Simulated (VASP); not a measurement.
# MgO in VASP: a series of runs, part 2 of 2

VASP 6.6.1. The steps go on from the part before.

## (3) Single point, PBE+D3(BJ) (layers slid over each other)

INCAR

```
ALGO     = Normal         # electronic algorithm
DIPOL    = 0.5 0.5 0.380
EDIFF    = 1E-6           # SCF threshold, eV
ENCUT    = 520            # plane-wave cutoff, eV
GGA      = PE             # functional
GGA_COMPAT= False        
IDIPOL   = 3            
ISIF     = 2              # what is computed and relaxed
ISMEAR   = 0              # smearing method
IVDW     = 12             # dispersion correction
LASPH    = True           # aspherical terms in the spheres
LCHARG   = True           # write CHGCAR
LDIPOL   = True         
LELF     = True           # ELF
LREAL    = False          # projectors in reciprocal space
LVACPOTAV= True         
LVHAR    = True         
LWAVE    = False          # write WAVECAR
NBANDS   = 16             # bands
NELM     = 120            # most SCF steps
NELMDL   = -8           
PREC     = Accurate       # precision mode
SIGMA    = 0.05           # smearing width, eV
```

KPOINTS

```
k-points
0
Gamma
  9 9 1
```

POSCAR

```
MgO
1.0
    3.2945171183      0.0000000000      0.0000000000
   -1.6472585592      2.8531355176      0.0000000000
    0.0000000000      0.0000000000     17.5000000000
Mg O
2 2
Direct
    0.3333333333      0.6666666667      0.2571428571
    1.2222222222     -0.2222222222      0.5028571429
    0.6666666667      0.3333333333      0.2571428571
    0.8888888889      0.1111111111      0.5028571429
```

Potentials or basis: VASP PAW PBE potentials, release 64 (Mg, O).

Command:

```
> cat potpaw_PBE.64/Mg/POTCAR potpaw_PBE.64/O/POTCAR > POTCAR
> mpirun -np 1 vasp_std > vasp.out
```

OUTCAR:

```text
EDIFF = 1E-6
   ENCUT = 520
   GGA = PE
   ISIF = 2
   ISMEAR = 0
   IVDW = 12
   LASPH = True
   LREAL = False
   NELM = 120
   NELMDL = -8
   PREC = Accurate
 IVDW          = 12

 ion  position               nearest neighbor table
   1  0.333  0.667  0.257-   3 1.90   3 1.90   3 1.90
   2  0.222  0.778  0.503-   4 1.90   4 1.90   4 1.90
   3  0.667  0.333  0.257-   1 1.90   1 1.90   1 1.90
   4  0.889  0.111  0.503-   2 1.90   2 1.90   2 1.90

  LATTYP: Found a hexagonal cell.
 ALAT       =     3.2945171183
 C/A-ratio  =     5.3118558416

  Lattice vectors:

 A1 = (   3.2945171183,   0.0000000000,   0.0000000000)
 A2 = (  -1.6472585592,   2.8531355176,   0.0000000000)
 A3 = (   0.0000000000,   0.0000000000,  17.5000000000)

Analysis of symmetry for initial positions (statically):
=====================================================================
 Subroutine PRICEL returns:
 Original cell was already a primitive cell.

 Routine SETGRP: Setting up the symmetry group for a
 hexagonal supercell.

 Subroutine GETGRP returns: Found  4 space group operations
 (whereof  2 operations were pure point group operations)
 out of a pool of 24 trial point group operations.

The static configuration has the point symmetry C_1h.
 The point group associated with its full space group is C_2h.

Analysis of symmetry for dynamics (positions and initial velocities):
=====================================================================
 Subroutine PRICEL returns:
 Original cell was already a primitive cell.

 Routine SETGRP: Setting up the symmetry group for a
 hexagonal supercell.

 Subroutine GETGRP returns: Found  4 space group operations
 (whereof  2 operations were pure point group operations)
 out of a pool of 24 trial point group operations.

The dynamic configuration has the point symmetry C_1h.
 The point group associated with its full space group is C_2h.

 Subroutine INISYM returns: Found  4 space group operations
 (whereof  2 operations are pure point group operations),
 and found     1 'primitive' translations

----------------------------------------------------------------------------------------

                                     Primitive cell

  volume of cell :     164.4948

  direct lattice vectors                    reciprocal lattice vectors
     3.294517118  0.000000000  0.000000000     0.303534620  0.175245794  0.000000000
    -1.647258559  2.853135518  0.000000000     0.000000000  0.350491589  0.000000000
     0.000000000  0.000000000 17.500000000     0.000000000  0.000000000  0.057142857

  length of vectors
     3.294517118  3.294517118 17.500000000     0.350491589  0.350491589  0.057142857

  position of ions in fractional coordinates (direct lattice)
     0.333333333  0.666666667  0.257142857
     0.222222222  0.777777778  0.502857143
     0.666666667  0.333333333  0.257142857
     0.888888889  0.111111111  0.502857143

  ion indices of the primitive-cell ions
   primitive index   ion index
                 1           1
                 2           2
                 3           3
                 4           4

----------------------------------------------------------------------------------------

 KPOINTS: k-points

[... 47 lines left out ...]
  0.444444  0.333333  0.000000      4.000000
   k-points           NKPTS =     25   k-points in BZ     NKDIM =     25   number of bands    NBANDS=     16
   number of dos      NEDOS =    301   number of ions     NIONS =      4
   total plane-waves  NPLWV = 109760
   dimension x,y,z NGX =    28 NGY =   28 NGZ =  140
   dimension x,y,z NGXF=    56 NGYF=   56 NGZF=  280
   ions per type =               2   2
   NGX,Y,Z   is equivalent  to a cutoff of  14.13, 14.13, 13.30 a.u.
   NGXF,Y,Z  is equivalent  to a cutoff of  28.26, 28.26, 26.60 a.u.
 SYSTEM =  unknown system
   PREC   = accura    normal or accurate (medium, high low for compatibility)
   ISTART =      0    job   : 0-new  1-cont  2-samecut
   ICHARG =      2    charge: 1-file 2-atom 10-const
   ISPIN  =      1    spin polarized calculation?
   LNONCOLLINEAR =      F non collinear calculations
   LSORBIT =      F    spin-orbit coupling
   LASPH  =      T    aspherical Exc in radial PAW
   ENCUT  =  520.0 eV  38.22 Ry    6.18 a.u.   6.13  6.13 32.54*2*pi/ulx,y,z
   NELM   =    120;   NELMIN=  2; NELMDL= -8     # of ELM steps
   EDIFF  = 0.1E-05   stopping-criterion for ELM
   LREAL  =      F    real-space projection
   EDIFFG = 0.1E-04   stopping-criterion for IOM
   NSW    =      0    number of steps for IOM
   IBRION =     -1    ionic relax: 0-MD 1-quasi-New 2-CG
   NFREE  =      0    steps in history (QN), initial steepest desc. (CG)
   ISIF   =      2    stress and relaxation
   ISYM   =      2    0-nonsym 1-usesym 2-fastsym
   POTIM  = 0.5000    time-step for ionic-motion
   TEBEG  =    0.0;   TEEND  =   0.0 temperature during run
   PSTRESS=    0.0 pullay stress
   NELECT =      16.0000    total number of electrons
   NUPDOWN=      -1.0000    fix difference up-down
   EMIN   =  10.00;   EMAX   =-10.00  energy-range for DOS
   EFERMI =   0.00;   METHOD = LEGACY
   ISMEAR =     0;   SIGMA  =   0.05  broadening in eV -4-tet -1-fermi 0-gaus
   EFERMI_NEDOS =   21; number of points for ismear=-14 and -15
   IALGO  =     38    algorithm
   IMIX   =      4    mixing-type and parameters
     AMIX     =   0.40;   BMIX     =  1.00
     AMIX_MAG =   1.60;   BMIX_MAG =  1.00
  volume/ion in A,a.u.               =      41.12       277.52
  Fermi-wavevector in a.u.,A,eV,Ry     =   0.752889  1.422753  7.712344  0.566841
  Thomas-Fermi vector in A             =   1.850203
   LORBIT       =      0    0 simple, 1 ext, 2 COOP (PROOUT), +10 PAW based schemes
   GGA     = PE    functional components
   LHFCALC =     F    Hartree Fock is set to
   AEXX    =    0.0000 exact exchange contribution
   IVDW    =    12    specifies the selected vdW correction
   LEPSILON=     F    determine dielectric tensor
   LRPA    =     F    only Hartree local field effects (RPA)
 non-spin polarized calculation
 Gauss-broadening in eV      SIGMA  =   0.05
  energy-cutoff  :      520.00
  volume of cell :      164.49
 maximum number of plane-waves:      4470
 NGX is ok and might be reduce to    28
   NGX = 13   NGY = 13   NGZ = 65

 dipolmoment           0.000000      0.000000     -0.000002 electrons x Angstroem

 number of electron      15.9999997 magnetization

 dipolmoment           0.000000      0.000000      0.000001 electrons x Angstroem

 Free energy of the ion-electron system (eV)
  ---------------------------------------------------
  ext. energy  EPLUGINS =         0.00000000
  ---------------------------------------------------
  free energy    TOTEN  =       -21.96749970 eV

  energy without entropy =      -21.96749970  energy(sigma->0) =      -21.96749970

 E-fermi :  -3.3842     XC(G=0):  -3.8563

 val. band max:       -3.6326016832   @ k =   0.3333   0.3333   0.0000
 cond. band min:      -0.6510609402   @ k =   0.0000   0.0000   0.0000
 fundamental gap:      2.9815407431
 Fermi energy:        -3.3842223223

 k-point     1 :       0.0000    0.0000    0.0000
  band No.  band energies     occupation
      1     -19.0148      2.00000
      2     -19.0049      2.00000
      3      -4.8185      2.00000
      4      -4.4341      2.00000
      5      -3.9904      2.00000
      6      -3.9895      2.00000
[... 433 lines left out ...]
      3      -5.6572      2.00000
      4      -5.6391      2.00000
      5      -4.8130      2.00000
      6      -4.7890      2.00000
[... 8 lines left out ...]
     15       6.3846      0.00000
     16       6.6267      0.00000

 [... further k-points ...]

------------------------ aborting loop because EDIFF is reached ----------------------------------------

 Edisp (eV)   -0.40957

 E8    (eV) :    -0.1645

  FORCE on cell =-STRESS in cart. coord.  units (eV):
  Direction    XX          YY          ZZ          XY          YZ          ZX
  --------------------------------------------------------------------------------------
  -------------------------------------------------------------------------------------
  Total      -0.14480    -0.19316    -0.31796    -0.04188     0.01251    -0.02166
  in kB      -1.41033    -1.88139    -3.09690    -0.40795     0.12181    -0.21099
  external pressure =       -2.13 kB  Pullay stress =        0.00 kB

 VOLUME and BASIS-vectors are now :
 -----------------------------------------------------------------------------
  energy-cutoff  :      520.00
  volume of cell :      164.49
      direct lattice vectors                 reciprocal lattice vectors
     3.294517118  0.000000000  0.000000000     0.303534620  0.175245794  0.000000000
    -1.647258559  2.853135518  0.000000000     0.000000000  0.350491589  0.000000000
     0.000000000  0.000000000 17.500000000     0.000000000  0.000000000  0.057142857

 POSITION                                       TOTAL-FORCE (eV/Angst)
 -----------------------------------------------------------------------------------
     -0.00000      1.90209      4.50000         0.008712     -0.005030      0.061123
     -0.54909      2.21911      8.80000        -0.008712      0.005030     -0.061123
      1.64726      0.95105      4.50000        -0.003810      0.002200      0.001327
      2.74543      0.31702      8.80000         0.003810     -0.002200     -0.001327
 -----------------------------------------------------------------------------------
    total drift:                               -0.000017      0.000010      0.000066

  FREE ENERGIE OF THE ION-ELECTRON SYSTEM (eV)
  ---------------------------------------------------
  free  energy   TOTEN  =       -22.3770741416 eV

  energy  without entropy=      -22.3770741416  energy(sigma->0) =      -22.37707414

 vacuum level on the upper side and lower side of the slab         1.881         1.881
```

Wall time 1.8 min (1 thread of Intel Xeon 8481C, shared host); peak memory 0.34 GiB.

What came out:

* Free energy: -22.3771 eV
* Largest force: 0.062 eV/Å
* Band gap on the k mesh: 2.98 eV (least direct gap 3.34 eV)
* Dispersion energy per atom: -0.102 eV

Forces on the atoms (eV/Å):
```
Mg   0.009 -0.005  0.061
Mg  -0.009  0.005 -0.061
O   -0.004  0.002  0.001
O    0.004 -0.002 -0.001
```

Caveat: the cell differs from its parent crystal (layers slid over each other).
